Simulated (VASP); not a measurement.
# CmTe (Cmcm) in VASP: single point with PBEsol

Aim: the single point of CmTe with PBEsol.

Program: VASP 6.6.1. These are calculated values, not measurements. Logs are shortened: lines on timing, memory, paths and dates and some standing lists are left out, and cuts for length are marked.

## (1) The cell of the first run

Symmetry: Cmcm, No. 63, orthorhombic system. The conventional cell has a = 3.953 Å, b = 11.558 Å, c = 4.960 Å, α = 90.00°, β = 90.00°, γ = 90.00°. Cm (site symmetry m2m) has 7 Te at 3.11 to 3.32 Å and 4 Cm at 3.65 to 3.95 Å within 4.1 Å. Te (site symmetry m2m) has 7 Cm at 3.11 to 3.32 Å and 4 Te at 3.63 to 3.95 Å within 4.1 Å.

## (2) Single point, PBEsol, collinear spin

Input file INCAR:

```
SYSTEM = CmTe
PREC = Accurate
ENCUT = 500
EDIFF = 1E-6
ISMEAR = 0
SIGMA = 0.05
LREAL = .FALSE.
LASPH = .TRUE.
NELM = 200
ALGO = Normal
ISIF = 2
LWAVE = .FALSE.
LCHARG = .FALSE.
ISPIN = 2
MAGMOM = 7.34 7.34 0 0
LORBIT = 11
LMAXMIX = 6
GGA = PS
NBANDS = 36
GGA_COMPAT = .FALSE.
```

Input file KPOINTS:

```
Automatic mesh
0
G
  4 4 4
  0 0 0
```

Input file POSCAR:

```
CmTe
1.0
    1.9763354926     -5.7791744238      0.0000000000
    1.9763354926      5.7791744238      0.0000000000
    0.0000000000      0.0000000000      4.9601506659
Cm Te
2 2
Direct
    0.8839471400      0.1160528600      0.2500000000
    0.1160528600      0.8839471400      0.7500000000
    0.6147387469      0.3852612531      0.2500000000
    0.3852612531      0.6147387469      0.7500000000
```

Potentials or basis: VASP PAW PBE potentials, release 64 (Cm, Te).

On the command line:

```sh
$ cat potpaw_PBE.64/Cm/POTCAR potpaw_PBE.64/Te/POTCAR > POTCAR
$ mpirun -np 1 vasp_std > vasp.out
```

OUTCAR:

```text
SYSTEM = CmTe
   PREC = Accurate
   ENCUT = 500
   EDIFF = 1E-6
   ISMEAR = 0
   LREAL = .FALSE.
   LASPH = .TRUE.
   NELM = 200
   ISIF = 2
   ISPIN = 2
   LORBIT = 11
   GGA = PS

 ion  position               nearest neighbor table
   1  0.884  0.116  0.250-   3 3.11   4 3.17   4 3.17   4 3.17   4 3.17   3 3.32   3 3.32
   2  0.116  0.884  0.750-   4 3.11   3 3.17   3 3.17   3 3.17   3 3.17   4 3.32   4 3.32
   3  0.615  0.385  0.250-   1 3.11   2 3.17   2 3.17   2 3.17   2 3.17   1 3.32   1 3.32   4 3.63
                             4 3.63
   4  0.385  0.615  0.750-   2 3.11   1 3.17   1 3.17   1 3.17   1 3.17   2 3.32   2 3.32   3 3.63
                             3 3.63

  LATTYP: Found a base centered orthorhombic cell.
 ALAT       =     3.9526709852
 B/A-ratio  =     2.9241869336
 C/A-ratio  =     1.2548857935

  Lattice vectors:

 A1 = (   1.9763354926,  -5.7791744238,   0.0000000000)
 A2 = (   1.9763354926,   5.7791744238,   0.0000000000)
 A3 = (   0.0000000000,   0.0000000000,   4.9601506659)

Analysis of symmetry for initial positions (statically):
=====================================================================
 Subroutine PRICEL returns:
 Original cell was already a primitive cell.

 Routine SETGRP: Setting up the symmetry group for a
 base centered orthorhombic supercell.

 Subroutine GETGRP returns: Found  8 space group operations
 (whereof  4 operations were pure point group operations)
 out of a pool of  8 trial point group operations.

The static configuration has the point symmetry C_2h.
 The point group associated with its full space group is D_2h.

Analysis of symmetry for dynamics (positions and initial velocities):
=====================================================================
 Subroutine PRICEL returns:
 Original cell was already a primitive cell.

 Routine SETGRP: Setting up the symmetry group for a
 base centered orthorhombic supercell.

 Subroutine GETGRP returns: Found  8 space group operations
 (whereof  4 operations were pure point group operations)
 out of a pool of  8 trial point group operations.

The dynamic configuration has the point symmetry C_2h.
 The point group associated with its full space group is D_2h.

Analysis of structural, dynamic, and magnetic symmetry:
=====================================================================
 Subroutine PRICEL returns:
 Original cell was already a primitive cell.

 Routine SETGRP: Setting up the symmetry group for a
 base centered orthorhombic supercell.

 Subroutine GETGRP returns: Found  8 space group operations
 (whereof  4 operations were pure point group operations)
 out of a pool of  8 trial point group operations.

The overall configuration has the point symmetry C_2h.
 The point group associated with its full space group is D_2h.

 Subroutine INISYM returns: Found  8 space group operations
 (whereof  4 operations are pure point group operations),
 and found     1 'primitive' translations

----------------------------------------------------------------------------------------

                                     Primitive cell

  volume of cell :     113.3056

  direct lattice vectors                    reciprocal lattice vectors
     1.976335493 -5.779174424  0.000000000     0.252993483 -0.086517548  0.000000000
     1.976335493  5.779174424  0.000000000     0.252993483  0.086517548  0.000000000
     0.000000000  0.000000000  4.960150666     0.000000000  0.000000000  0.201606779

  length of vectors
     6.107762192  6.107762192  4.960150666     0.267377988  0.267377988  0.201606779

  position of ions in fractional coordinates (direct lattice)
     0.883947140  0.116052860  0.250000000
     0.116052860  0.883947140  0.750000000
     0.614738747  0.385261253  0.250000000
     0.385261253  0.614738747  0.750000000

  ion indices of the primitive-cell ions
   primitive index   ion index
[... 26 lines left out ...]
 Subroutine IBZKPT returns following result:
 ===========================================

 Found     21 irreducible k-points:

 Following reciprocal coordinates:
            Coordinates               Weight
  0.000000  0.000000  0.000000      1.000000
  0.250000 -0.000000  0.000000      4.000000
  0.500000 -0.000000  0.000000      2.000000
  0.250000  0.250000  0.000000      2.000000
  0.500000  0.250000  0.000000      4.000000
 -0.250000  0.250000  0.000000      2.000000
[... 13 lines left out ...]
 -0.250000  0.250000  0.500000      2.000000
  0.500000  0.500000  0.500000      1.000000
   k-points           NKPTS =     21   k-points in BZ     NKDIM =     21   number of bands    NBANDS=     36
   number of dos      NEDOS =    301   number of ions     NIONS =      4
   total plane-waves  NPLWV =  82944
   dimension x,y,z NGX =    48 NGY =   48 NGZ =   36
   dimension x,y,z NGXF=    96 NGYF=   96 NGZF=   72
   ions per type =               2   2
   NGX,Y,Z   is equivalent  to a cutoff of  13.07, 13.07, 12.07 a.u.
   NGXF,Y,Z  is equivalent  to a cutoff of  26.13, 26.13, 24.13 a.u.
 SYSTEM =  CmTe
   PREC   = accura    normal or accurate (medium, high low for compatibility)
   ISTART =      0    job   : 0-new  1-cont  2-samecut
   ICHARG =      2    charge: 1-file 2-atom 10-const
   ISPIN  =      2    spin polarized calculation?
   LNONCOLLINEAR =      F non collinear calculations
   LSORBIT =      F    spin-orbit coupling
   LASPH  =      T    aspherical Exc in radial PAW
   ENCUT  =  500.0 eV  36.75 Ry    6.06 a.u.  11.14 11.14  9.04*2*pi/ulx,y,z
   NELM   =    200;   NELMIN=  2; NELMDL= -5     # of ELM steps
   EDIFF  = 0.1E-05   stopping-criterion for ELM
   LREAL  =      F    real-space projection
   EDIFFG = 0.1E-04   stopping-criterion for IOM
   NSW    =      0    number of steps for IOM
   IBRION =     -1    ionic relax: 0-MD 1-quasi-New 2-CG
   NFREE  =      0    steps in history (QN), initial steepest desc. (CG)
   ISIF   =      2    stress and relaxation
   ISYM   =      2    0-nonsym 1-usesym 2-fastsym
   POTIM  = 0.5000    time-step for ionic-motion
   TEBEG  =    0.0;   TEEND  =   0.0 temperature during run
   PSTRESS=    0.0 pullay stress
   NELECT =      48.0000    total number of electrons
   NUPDOWN=      -1.0000    fix difference up-down
   EMIN   =  10.00;   EMAX   =-10.00  energy-range for DOS
   EFERMI =   0.00;   METHOD = LEGACY
   ISMEAR =     0;   SIGMA  =   0.05  broadening in eV -4-tet -1-fermi 0-gaus
   EFERMI_NEDOS =   21; number of points for ismear=-14 and -15
   IALGO  =     38    algorithm
   IMIX   =      4    mixing-type and parameters
     AMIX     =   0.40;   BMIX     =  1.00
     AMIX_MAG =   1.60;   BMIX_MAG =  1.00
  volume/ion in A,a.u.               =      28.33       191.16
  Fermi-wavevector in a.u.,A,eV,Ry     =   1.229527  2.323469 20.568432  1.511737
  Thomas-Fermi vector in A             =   2.364411
   LORBIT       =     11    0 simple, 1 ext, 2 COOP (PROOUT), +10 PAW based schemes
   GGA     = PS    functional components
   LHFCALC =     F    Hartree Fock is set to
   AEXX    =    0.0000 exact exchange contribution
   IVDW    =     0    specifies the selected vdW correction
   LEPSILON=     F    determine dielectric tensor
   LRPA    =     F    only Hartree local field effects (RPA)
 spin polarized calculation
 Gauss-broadening in eV      SIGMA  =   0.05
  energy-cutoff  :      500.00
  volume of cell :      113.31
 maximum number of plane-waves:      2916
 NGX is ok and might be reduce to    48
   NGX = 23   NGY = 23   NGZ = 19

 number of electron      48.0000001 magnetization       9.7355198

 number of electron      48.0000001 magnetization      14.5784218

 Free energy of the ion-electron system (eV)
  ---------------------------------------------------
  ext. energy  EPLUGINS =         0.00000000
  ---------------------------------------------------
  free energy    TOTEN  =       -47.54927364 eV

  energy without entropy =      -47.53765743  energy(sigma->0) =      -47.54346553

 E-fermi :   9.8088     XC(G=0): -10.7518

 val. band max:        9.8073108745   @ k =   0.5000   0.2500   0.2500
 cond. band min:       9.8210632870   @ k =   0.5000  -0.0000   0.2500
 fundamental gap:      0.0137524125
 Fermi energy:         9.8087576774

 spin component 1

 k-point     1 :       0.0000    0.0000    0.0000
  band No.  band energies     occupation
      1     -42.7446      1.00000
      2     -42.7299      1.00000
      3     -12.8262      1.00000
      4     -12.7787      1.00000
      5     -12.5378      1.00000
      6     -12.5286      1.00000
[... 808 lines left out ...]
     35      12.7013      0.00000
     36      12.7013      0.00000
 Fermi energy:         9.8087576774

 spin component 2

 k-point     1 :       0.0000    0.0000    0.0000
  band No.  band energies     occupation
      1     -39.0949      1.00000
      2     -39.0765      1.00000
      3     -10.1850      1.00000
      4     -10.1151      1.00000
      5      -9.8475      1.00000
      6      -9.8095      1.00000
[... 808 lines left out ...]
     35      13.6934      0.00000
     36      13.6934      0.00000

------------------------ aborting loop because EDIFF is reached ----------------------------------------

  FORCE on cell =-STRESS in cart. coord.  units (eV):
  Direction    XX          YY          ZZ          XY          YZ          ZX
  --------------------------------------------------------------------------------------
  -------------------------------------------------------------------------------------
  Total       -1.0663623     -1.0302108      0.3506056      0.0000000      0.0000000      0.0000000
  in kB      -15.0787045    -14.5675113      4.9576761      0.0000000      0.0000000      0.0000000
  external PRESSURE =      -8.2295132 kB  Pullay stress =       0.0000000 kB

 VOLUME and BASIS-vectors are now :
 -----------------------------------------------------------------------------
  energy-cutoff  :      500.00
  volume of cell :      113.31
      direct lattice vectors                 reciprocal lattice vectors
     1.976335493 -5.779174424  0.000000000     0.252993483 -0.086517548  0.000000000
     1.976335493  5.779174424  0.000000000     0.252993483  0.086517548  0.000000000
     0.000000000  0.000000000  4.960150666     0.000000000  0.000000000  0.201606779

 POSITION                                       TOTAL-FORCE (eV/Angst)
 -----------------------------------------------------------------------------------
      1.97634     -4.43779      1.24004         0.000000     -0.136182      0.000000
      1.97634      4.43779      3.72011         0.000000      0.136182     -0.000000
      1.97634     -1.32619      1.24004         0.000000     -0.010646     -0.000000
      1.97634      1.32619      3.72011         0.000000      0.010646     -0.000000
 -----------------------------------------------------------------------------------
    total drift:                                0.000000      0.000000      0.000000

  FREE ENERGIE OF THE ION-ELECTRON SYSTEM (eV)
  ---------------------------------------------------
  free  energy   TOTEN  =       -47.5492736374 eV

  energy  without entropy=      -47.5376574280  energy(sigma->0) =      -47.54346553

 total charge

# of ion       s       p       d       f       tot
--------------------------------------------------
    1        2.158   6.202   0.781   7.035  16.177
    2        2.158   6.202   0.781   7.035  16.177
    3        1.346   2.079   0.047   0.000   3.472
    4        1.346   2.079   0.047   0.000   3.472
--------------------------------------------------
tot          7.008  16.564   1.657  14.071  39.299

 magnetization (x)

# of ion       s       p       d       f       tot
--------------------------------------------------
    1        0.034  -0.090   0.267   6.621   6.833
    2        0.034  -0.090   0.267   6.621   6.833
    3       -0.003  -0.042   0.011   0.000  -0.033
    4       -0.003  -0.042   0.011   0.000  -0.033
--------------------------------------------------
tot          0.063  -0.263   0.557  13.242  13.599
```

Run time: 28 min. Hardware: 1 thread of AMD EPYC 7R13, shared host; peak memory 0.45 GiB.

Results:

```yaml
Free_energy: -47.5493 eV
Pressure: -0.8 GPa
Largest_force: 0.136 eV/Å
Net_moment: 14.58 μB per cell
Site_moments: Cm +6.83; Te -0.03 μB
Valence_electrons_inside_the_program's_atomic_spheres: Cm 16.18; Te 3.47
```

Forces in eV/Å, atoms in the order of the input:
```
Cm   0.000 -0.136  0.000
Cm   0.000  0.136  0.000
Te   0.000 -0.011  0.000
Te   0.000  0.011  0.000
```

Caveat: the k points lie up to 0.42 Å⁻¹ apart; the magnetic or orbital state may not be the lowest; the PAW data sets were made with another functional, which shifts forces and pressure a little; spin-orbit coupling is left out, which moves the levels of the heavy elements.
